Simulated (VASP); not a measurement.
# TiB2 (P6/mmm) in VASP: a series of runs

TiB2 is run at these levels: PBE; tasks: relaxation of cell and atoms, single point.

Program: VASP 6.6.1. These are calculated values, not measurements. Logs are shortened: lines on timing, memory, paths and dates and some standing lists are left out, and cuts for length are marked.

**1. The cell of the first run**

The structure is hexagonal, space group P6/mmm (No. 191). The conventional cell has a = 3.029 Å, b = 3.029 Å, c = 3.228 Å, α = 90.00°, β = 90.00°, γ = 120.00°. Within 3.1 Å of Ti (site symmetry 6/mmm) lie 12 B at 2.38 Å and 6 Ti at 3.03 Å. Within 2.4 Å of B (site symmetry -6m2) lie 3 B at 1.75 Å and 6 Ti at 2.38 Å.

**2. Relaxation of cell and atoms, PBE**

File INCAR:

```
SYSTEM = TiB2
ALGO     = Normal         ! electronic algorithm
EDIFF    = 1E-7           ! SCF threshold, eV
EDIFFG   = -0.001         ! ionic threshold
ENCUT    = 600            ! plane-wave cutoff, eV
GGA      = PE             ! functional
IBRION   = 2              ! ionic algorithm
ISIF     = 3              ! what is computed and relaxed
ISMEAR   = 0              ! smearing method
LASPH    = .TRUE.         ! aspherical terms in the spheres
LCHARG   = .FALSE.        ! write CHGCAR
LREAL    = .FALSE.        ! projectors in reciprocal space
LWAVE    = .FALSE.        ! write WAVECAR
NELM     = 60             ! most SCF steps
NSW      = 80             ! ionic steps
PREC     = Accurate       ! precision mode
SIGMA    = 0.1            ! smearing width, eV
```

File KPOINTS:

```
k-points
0
G
  16 16 14
  0 0 0
```

File POSCAR:

```
TiB2
1.0
    3.0292000000      0.0000000000      0.0000000000
   -1.5146000000      2.6233641531      0.0000000000
    0.0000000000      0.0000000000      3.2284000000
Ti B
1 2
Direct
    0.0000000000      0.0000000000      0.0000000000
    0.3333333333      0.6666666667      0.5000000000
    0.6666666667      0.3333333333      0.5000000000
```

Potentials or basis: VASP PAW PBE potentials, release 64 (Ti_sv, B).

Run with:

```bash
$ cat potpaw_PBE.64/Ti_sv/POTCAR potpaw_PBE.64/B/POTCAR > POTCAR
$ mpirun -np 1 vasp_std > vasp.out
```

OUTCAR:

```text
SYSTEM = TiB2
   EDIFF = 1E-7
   EDIFFG = -0.001
   ENCUT = 600
   GGA = PE
   IBRION = 2
   ISIF = 3
   ISMEAR = 0
   LASPH = .TRUE.
   LREAL = .FALSE.
   NELM = 60
   NSW = 80
   PREC = Accurate

 ion  position               nearest neighbor table
   1  0.000  0.000  0.000-   2 2.38   3 2.38   2 2.38   3 2.38   2 2.38   2 2.38   3 2.38   3 2.38
                             3 2.38   3 2.38   2 2.38   2 2.38
   2  0.333  0.667  0.500-   3 1.75   3 1.75   3 1.75   1 2.38   1 2.38   1 2.38   1 2.38   1 2.38
                             1 2.38
   3  0.667  0.333  0.500-   2 1.75   2 1.75   2 1.75   1 2.38   1 2.38   1 2.38   1 2.38   1 2.38
                             1 2.38

  LATTYP: Found a hexagonal cell.
 ALAT       =     3.0292000000
 C/A-ratio  =     1.0657599366

  Lattice vectors:

 A1 = (   3.0292000000,   0.0000000000,   0.0000000000)
 A2 = (  -1.5146000000,   2.6233641531,   0.0000000000)
 A3 = (   0.0000000000,   0.0000000000,   3.2284000000)

Analysis of symmetry for initial positions (statically):
=====================================================================
 Subroutine PRICEL returns:
 Original cell was already a primitive cell.

 Routine SETGRP: Setting up the symmetry group for a
 hexagonal supercell.

 Subroutine GETGRP returns: Found 24 space group operations
 (whereof 24 operations were pure point group operations)
 out of a pool of 24 trial point group operations.

The static configuration has the point symmetry D_6h.

Analysis of symmetry for dynamics (positions and initial velocities):
=====================================================================
 Subroutine PRICEL returns:
 Original cell was already a primitive cell.

 Routine SETGRP: Setting up the symmetry group for a
 hexagonal supercell.

 Subroutine GETGRP returns: Found 24 space group operations
 (whereof 24 operations were pure point group operations)
 out of a pool of 24 trial point group operations.

The dynamic configuration has the point symmetry D_6h.

 Subroutine INISYM returns: Found 24 space group operations
 (whereof 24 operations are pure point group operations),
 and found     1 'primitive' translations

----------------------------------------------------------------------------------------

                                     Primitive cell

  volume of cell :      25.6551

  direct lattice vectors                    reciprocal lattice vectors
     3.029200000  0.000000000  0.000000000     0.330120164  0.190594965  0.000000000
    -1.514600000  2.623364153  0.000000000     0.000000000  0.381189931  0.000000000
     0.000000000  0.000000000  3.228400000     0.000000000  0.000000000  0.309750960

  length of vectors
     3.029200000  3.029200000  3.228400000     0.381189931  0.381189931  0.309750960

  position of ions in fractional coordinates (direct lattice)
     0.000000000  0.000000000  0.000000000
     0.333333333  0.666666667  0.500000000
     0.666666667  0.333333333  0.500000000

  ion indices of the primitive-cell ions
   primitive index   ion index
                 1           1
                 2           2
                 3           3

----------------------------------------------------------------------------------------

 KPOINTS: k-points

Automatic generation of k-mesh.
 Grid dimensions read from file:
 generate k-points for:   16   16   14

 Generating k-lattice:

  Cartesian coordinates                     Fractional coordinates (reciprocal lattice)
     0.020632510  0.011912185  0.000000000     0.062500000  0.000000000  0.000000000
     0.000000000  0.023824371  0.000000000     0.000000000  0.062500000  0.000000000
     0.000000000  0.000000000  0.022125069     0.000000000  0.000000000  0.071428571

  Length of vectors
     0.023824371  0.023824371  0.022125069

  Shift w.r.t. Gamma in fractional coordinates (k-lattice)
     0.000000000  0.000000000  0.000000000

 Subroutine IBZKPT returns following result:
 ===========================================

 Found    240 irreducible k-points:

 Following reciprocal coordinates:
            Coordinates               Weight
  0.000000  0.000000  0.000000      1.000000
  0.062500 -0.000000  0.000000      6.000000
  0.125000 -0.000000  0.000000      6.000000
  0.187500 -0.000000  0.000000      6.000000
  0.250000 -0.000000  0.000000      6.000000
  0.312500  0.000000  0.000000      6.000000
[... 16 lines left out ...]
  0.187500  0.187500  0.000000      6.000000
  0.250000  0.187500  0.000000     12.000000
 [... further k-points ...]
   k-points           NKPTS =    240   k-points in BZ     NKDIM =    240   number of bands    NBANDS=     13
   number of dos      NEDOS =    301   number of ions     NIONS =      3
   total plane-waves  NPLWV =  16128
   dimension x,y,z NGX =    24 NGY =   24 NGZ =   28
   dimension x,y,z NGXF=    48 NGYF=   48 NGZF=   56
   ions per type =               1   2
   NGX,Y,Z   is equivalent  to a cutoff of  13.17, 13.17, 14.42 a.u.
   NGXF,Y,Z  is equivalent  to a cutoff of  26.34, 26.34, 28.84 a.u.
 SYSTEM =  TiB2
   PREC   = accura    normal or accurate (medium, high low for compatibility)
   ISTART =      0    job   : 0-new  1-cont  2-samecut
   ICHARG =      2    charge: 1-file 2-atom 10-const
   ISPIN  =      1    spin polarized calculation?
   LNONCOLLINEAR =      F non collinear calculations
   LSORBIT =      F    spin-orbit coupling
   LASPH  =      T    aspherical Exc in radial PAW
   ENCUT  =  600.0 eV  44.10 Ry    6.64 a.u.   6.05  6.05  6.45*2*pi/ulx,y,z
   NELM   =     60;   NELMIN=  2; NELMDL= -5     # of ELM steps
   EDIFF  = 0.1E-06   stopping-criterion for ELM
   LREAL  =      F    real-space projection
   EDIFFG = -.1E-02   stopping-criterion for IOM
   NSW    =     80    number of steps for IOM
   IBRION =      2    ionic relax: 0-MD 1-quasi-New 2-CG
   NFREE  =      1    steps in history (QN), initial steepest desc. (CG)
   ISIF   =      3    stress and relaxation
   ISYM   =      2    0-nonsym 1-usesym 2-fastsym
   POTIM  = 0.5000    time-step for ionic-motion
   TEBEG  =    0.0;   TEEND  =   0.0 temperature during run
   PSTRESS=    0.0 pullay stress
   NELECT =      18.0000    total number of electrons
   NUPDOWN=      -1.0000    fix difference up-down
   EMIN   =  10.00;   EMAX   =-10.00  energy-range for DOS
   EFERMI =   0.00;   METHOD = LEGACY
   ISMEAR =     0;   SIGMA  =   0.10  broadening in eV -4-tet -1-fermi 0-gaus
   EFERMI_NEDOS =   21; number of points for ismear=-14 and -15
   IALGO  =     38    algorithm
   IMIX   =      4    mixing-type and parameters
     AMIX     =   0.40;   BMIX     =  1.00
     AMIX_MAG =   1.60;   BMIX_MAG =  1.00
  volume/ion in A,a.u.               =       8.55        57.71
  Fermi-wavevector in a.u.,A,eV,Ry     =   1.454703  2.748990 28.792122  2.116161
  Thomas-Fermi vector in A             =   2.571823
   LORBIT       =      0    0 simple, 1 ext, 2 COOP (PROOUT), +10 PAW based schemes
   GGA     = PE    functional components
   LHFCALC =     F    Hartree Fock is set to
   AEXX    =    0.0000 exact exchange contribution
   IVDW    =     0    specifies the selected vdW correction
   LEPSILON=     F    determine dielectric tensor
   LRPA    =     F    only Hartree local field effects (RPA)
 conjugate gradient relaxation of ions
 non-spin polarized calculation
 Gauss-broadening in eV      SIGMA  =   0.10
  energy-cutoff  :      600.00
  volume of cell :       25.66
 maximum number of plane-waves:       875
   NGX = 13   NGY = 13   NGZ = 13

--------------------------------------- Ionic step        1  -------------------------------------------

 number of electron      18.0000002 magnetization

 Free energy of the ion-electron system (eV)
  ---------------------------------------------------
  ext. energy  EPLUGINS =         0.00000000
  ---------------------------------------------------
  free energy    TOTEN  =       -24.43326434 eV

  energy without entropy =      -24.43203328  energy(sigma->0) =      -24.43264881

------------------------ aborting loop because EDIFF is reached ----------------------------------------

  FORCE on cell =-STRESS in cart. coord.  units (eV):
  Direction    XX          YY          ZZ          XY          YZ          ZX
  --------------------------------------------------------------------------------------
  -------------------------------------------------------------------------------------
  Total        0.1116231      0.1116231     -0.0480632      0.0000000     -0.0000000      0.0000000
  in kB        6.9709335      6.9709335     -3.0015773      0.0000000     -0.0000000      0.0000000
  external PRESSURE =       3.6467632 kB  Pullay stress =       0.0000000 kB
[... 22 lines left out ...]
  energy  without entropy=      -24.4320332767  energy(sigma->0) =      -24.43264881

--------------------------------------- Ionic step        2  -------------------------------------------

 number of electron      18.0000002 magnetization

 E-fermi :   9.9984     XC(G=0): -12.7557

 val. band max:        9.9836173851   @ k =   0.0625   0.0625   0.3571
 cond. band min:      10.0105146020   @ k =   0.0625   0.0625   0.2857
 fundamental gap:      0.0268972169
 Fermi energy:         9.9984001973

 k-point     1 :       0.0000    0.0000    0.0000
  band No.  band energies     occupation
      1     -46.9924      2.00000
      2     -23.3443      2.00000
      3     -23.0321      2.00000
      4     -23.0321      2.00000
      5      -3.5204      2.00000
      6       7.3564      2.00000
      7       7.3564      2.00000
      8       7.6695      2.00000
      9       7.8681      2.00000
     10      11.8503      0.00000
     11      11.8503      0.00000
     12      13.6215      0.00000
     13      13.6215      0.00000
[... 476 lines left out ...]
  energy  without entropy=      -24.4321831366  energy(sigma->0) =      -24.43279742

--------------------------------------- Ionic step        5  -------------------------------------------

 number of electron      18.0000002 magnetization

 Free energy of the ion-electron system (eV)
  ---------------------------------------------------
  ext. energy  EPLUGINS =         0.00000000
  ---------------------------------------------------
  free energy    TOTEN  =       -24.43341257 eV

  energy without entropy =      -24.43218344  energy(sigma->0) =      -24.43279801

 E-fermi :  10.0187     XC(G=0): -12.7643

 val. band max:       10.0041967294   @ k =   0.0625   0.0625   0.3571
 cond. band min:      10.0303272244   @ k =   0.0625   0.0625   0.2857
 fundamental gap:      0.0261304950
 Fermi energy:        10.0187418167

 k-point     1 :       0.0000    0.0000    0.0000
  band No.  band energies     occupation
      1     -46.9686      2.00000
      2     -23.3211      2.00000
      3     -23.0074      2.00000
      4     -23.0074      2.00000
      5      -3.5109      2.00000
      6       7.3742      2.00000
      7       7.3742      2.00000
      8       7.6854      2.00000
      9       7.8827      2.00000
     10      11.8751      0.00000
     11      11.8751      0.00000
     12      13.6481      0.00000
     13      13.6481      0.00000
[... 398 lines left out ...]
  FREE ENERGIE OF THE ION-ELECTRON SYSTEM (eV)
  ---------------------------------------------------
  free  energy   TOTEN  =       -24.4334125728 eV

  energy  without entropy=      -24.4321834429  energy(sigma->0) =      -24.43279801

 reached required accuracy - stopping structural energy minimisation
```

It took 3 min on 1 thread of Intel Xeon Platinum 8259CL at 2.50GHz (Skylake/Cascade Lake), shared host; peak memory 0.23 GiB.

Results:

* Free energy: -24.4334 eV
* Relaxed volume: 8.56 Å³/atom
* Relaxed cell: a = 3.033 Å, b = 3.033 Å, c = 3.225 Å, α = 90.00°, β = 90.00°, γ = 120.00°
* Space group after relaxing (to 0.1 Å): P6/mmm (No. 191)
* Energy gained by relaxing: 0.0 meV/atom
* Ionic steps: 5
* Pressure after relaxing: 0.0 GPa
* Band gap on the k mesh: zero (bands 9 and 10 overlap by 0.59 eV)

Step by step:
| step | energy change (eV) | largest force (eV/Å) | pressure (GPa) | volume (Å³) |
| --- | --- | --- | --- | --- |
| 1 | 0.0000 | 0.0000 | 0.36 | 25.66 |
| 2 | -0.0001 | 0.0000 | -0.44 | 25.73 |
| 3 | -0.0001 | 0.0000 | -0.16 | 25.70 |
| 4 | -0.0001 | 0.0000 | 0.02 | 25.68 |
| 5 | -0.0001 | 0.0000 | 0.01 | 25.68 |

Final structure:
```
Ti B
1.0
     3.03252    0.00000    0.00000
    -1.51626    2.62624    0.00000
     0.00000    0.00000    3.22457
Ti B
1 2
Direct
  0.00000 0.00000 0.00000
  0.33333 0.66667 0.50000
  0.66667 0.33333 0.50000
```

Levels at points of the mesh, in eV from the Fermi level:
```csv
k point,band 5,band 6,band 7,band 8,band 9,band 10,band 11,band 12,band 13
"(0.00, 0.00, 0.00)",-13.53,-2.64,-2.64,-2.33,-2.14,1.86,1.86,3.63,3.63
"(0.50, 0.00, 0.00)",-9.39,-9.27,-3.30,-3.23,-2.29,1.31,2.70,3.17,3.34
"(0.00, 0.00, 0.50)",-11.61,-7.63,-0.59,-0.59,-0.22,-0.22,0.41,0.41,1.63
"(0.50, 0.00, 0.50)",-9.78,-7.58,-4.68,-3.85,-3.18,2.45,2.88,4.43,4.54
```

**3. Single point, PBE**

File INCAR:

```
SYSTEM = TiB2
PREC = Accurate ; ENCUT = 520
EDIFF = 1E-6 ; ISMEAR = 0
SIGMA = 0.1 ; LREAL = .False.
LASPH = .True. ; NELM = 60
ALGO = Normal ; ISIF = 2
LWAVE = .False. ; LCHARG = .True.
GGA = PE ; LELF = .True.
LVHAR = .True. ; NBANDS = 16
```

File KPOINTS:

```
regular mesh
0
Gamma
  16 16 14
  0 0 0
```

File POSCAR:

```
TiB2
1.0
    3.0320894355      0.0000000000      0.0000000000
   -1.5160447178      2.6258664777      0.0000000000
    0.0000000000      0.0000000000      3.2237725554
Ti B
1 2
Direct
    0.0000000000      0.0000000000      0.0000000000
    0.3333333333      0.6666666667      0.5000000000
    0.6666666667      0.3333333333      0.5000000000
```

Potentials or basis: VASP PAW PBE potentials, release 64 (Ti_sv, B).

Run with:

```bash
$ cat potpaw_PBE.64/Ti_sv/POTCAR potpaw_PBE.64/B/POTCAR > POTCAR
$ mpirun -np 1 vasp_std > vasp.out
```

Run time: 2.6 min. Hardware: 1 thread of Oxide Virtual Turin-like, shared host; peak memory 0.18 GiB.

The run converged. Its results:

```
Free energy            : -24.4315 eV
Pressure               : 0.2 GPa
Band gap on the k mesh : zero (bands 9 and 10 overlap by 0.60 eV)
```

Levels at points of the mesh, in eV from the Fermi level:
| k point | band 6 | band 7 | band 8 | band 9 | band 10 | band 11 | band 12 | band 13 |
| --- | --- | --- | --- | --- | --- | --- | --- | --- |
| (0.00, 0.00, 0.00) | -2.65 | -2.65 | -2.33 | -2.14 | 1.86 | 1.86 | 3.63 | 3.63 |
| (0.50, 0.00, 0.00) | -9.27 | -3.31 | -3.24 | -2.29 | 1.31 | 2.70 | 3.18 | 3.34 |
| (0.00, 0.00, 0.50) | -7.64 | -0.59 | -0.59 | -0.22 | -0.22 | 0.41 | 0.41 | 1.63 |
| (0.50, 0.00, 0.50) | -7.58 | -4.68 | -3.85 | -3.18 | 2.46 | 2.88 | 4.44 | 4.55 |

**4. Relaxation of cell and atoms, PBE**

File INCAR:

```
SYSTEM = TiB2
ALGO     = Fast           ! electronic algorithm
EDIFF    = 1E-7           ! SCF threshold, eV
EDIFFG   = -0.001         ! ionic threshold
ENCUT    = 600            ! plane-wave cutoff, eV
GGA      = PE             ! functional
IBRION   = 2              ! ionic algorithm
ISIF     = 3              ! what is computed and relaxed
ISMEAR   = 0              ! smearing method
LASPH    = .TRUE.         ! aspherical terms in the spheres
LCHARG   = .FALSE.        ! write CHGCAR
LREAL    = .FALSE.        ! projectors in reciprocal space
LWAVE    = .FALSE.        ! write WAVECAR
NELM     = 60             ! most SCF steps
NSW      = 80             ! ionic steps
PREC     = Accurate       ! precision mode
SIGMA    = 0.1            ! smearing width, eV
```

File KPOINTS:

```
k-points
0
G
  16 16 14
  0 0 0
```

File POSCAR:

```
TiB2
1.0
    3.0292000000      0.0000000000      0.0000000000
   -1.5146000000      2.6233641531      0.0000000000
    0.0000000000      0.0000000000      3.2284000000
Ti B
1 2
Direct
    0.0000000000      0.0000000000      0.0000000000
    0.3333333333      0.6666666667      0.5000000000
    0.6666666667      0.3333333333      0.5000000000
```

Run with:

```bash
$ cat potpaw_PBE.64/Ti_sv/POTCAR potpaw_PBE.64/B/POTCAR > POTCAR
$ mpirun -np 1 vasp_std > vasp.out
```

Wall time 21 min (1 thread of Oxide Virtual Turin-like, shared host); peak memory 0.21 GiB.

It converged, with:

```
Free energy                           : -24.4334 eV
Relaxed volume                        : 8.56 Å³/atom
Relaxed cell                          : a = 3.033 Å, b = 3.033 Å, c = 3.225 Å, α = 90.00°, β = 90.00°, γ = 120.00°
Space group after relaxing (to 0.1 Å) : P6/mmm (No. 191)
Energy gained by relaxing             : 0.1 meV/atom
Ionic steps                           : 6
Pressure after relaxing               : 0.0 GPa
Band gap on the k mesh                : zero (bands 9 and 10 overlap by 0.59 eV)
```

Step by step:
```
step  energy change (eV)  largest force (eV/Å)  pressure (GPa)  volume (Å³)
   1              0.0000                0.0000            0.34        25.66
   2             -0.0001                0.0000           -0.42        25.72
   3             -0.0001                0.0000           -0.16        25.70
   4             -0.0002                0.0000            0.01        25.68
   5             -0.0002                0.0000            0.02        25.68
   6             -0.0002                0.0000            0.01        25.68
```

Final structure:
```
CELL_PARAMETERS angstrom
3.03256 0.00000 0.00000
-1.51628 2.62627 0.00000
0.00000 0.00000 3.22470
ATOMIC_POSITIONS crystal
Ti 0.00000 0.00000 0.00000
B 0.33333 0.66667 0.50000
B 0.66667 0.33333 0.50000
```

Levels at points of the mesh, in eV from the Fermi level:
| k point | band 5 | band 6 | band 7 | band 8 | band 9 | band 10 | band 11 | band 12 | band 13 |
| --- | --- | --- | --- | --- | --- | --- | --- | --- | --- |
| (0.00, 0.00, 0.00) | -13.53 | -2.64 | -2.64 | -2.33 | -2.14 | 1.86 | 1.86 | 3.63 | 3.63 |
| (0.50, 0.00, 0.00) | -9.39 | -9.27 | -3.30 | -3.23 | -2.29 | 1.31 | 2.70 | 3.17 | 3.34 |
| (0.00, 0.00, 0.50) | -11.61 | -7.63 | -0.59 | -0.59 | -0.22 | -0.22 | 0.41 | 0.41 | 1.63 |
| (0.50, 0.00, 0.50) | -9.78 | -7.58 | -4.68 | -3.85 | -3.18 | 2.45 | 2.88 | 4.43 | 4.54 |

The gap in the log of VASP goes by the Fermi energy; the results here count the filled bands.